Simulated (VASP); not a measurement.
# Si3Sn: single point with PBE

Si3Sn:

```xyz
4
Lattice="2.0560 1.1870 6.7481 -2.0560 1.1870 6.7481 0.0000 -2.3741 6.7481" Properties=species:S:1:pos:R:3 pbc="T T T"
Si    2.0560    1.1870    6.8756
Si    0.0000    0.0000    9.9796
Si    0.0000    0.0000    7.5988
Sn    0.0000    0.0000   17.7219
```

* Program: VASP 6.6.1
* Task: single point
* Functional: PBE
* Potentials or basis: VASP PAW PBE potentials, release 64 (Si, Sn_d)
* Cutoff: 520 eV
* k mesh: 6 × 6 × 6
* Occupations: gaussian, width 0.01 eV
* Spin: no spin polarisation

* Pressure: -2.0 GPa
* Largest force: 0.077 eV/Å
* Band gap on the k mesh: 0.15 eV

Forces on the atoms (eV/Å):
```
Si   0.000  0.000 -0.017
Si   0.000  0.000  0.032
Si   0.000  0.000  0.063
Sn   0.000  0.000 -0.077
```

Stress tensor (GPa, compression positive):
```
-1.90  0.00  0.00
 0.00 -1.90  0.00
 0.00  0.00 -2.11
```

Levels at points of the mesh, in eV from the valence-band top:
```tsv
k point	band 10	band 11	band 12	band 13	band 14	band 15	band 16	band 17
(0.00, 0.00, 0.00)	-1.72	-0.46	0.00	0.00	0.15	1.26	1.95	1.95
(0.50, 0.00, 0.00)	-3.64	-3.46	-2.77	-1.88	0.67	1.77	3.63	3.78
(0.50, 0.50, 0.00)	-3.05	-2.99	-1.48	-1.30	0.19	0.51	0.76	2.96
(0.50, 0.50, 0.50)	-1.59	-1.59	-0.45	-0.45	0.26	1.73	2.57	2.57
```

Run time: 4.8 min on 1 thread of Intel Xeon 8259CL (shared host), peak memory 0.41 GiB.

Caveat: spin-orbit coupling is left out, which moves the levels of the heavy elements. A k mesh can miss the band edges.
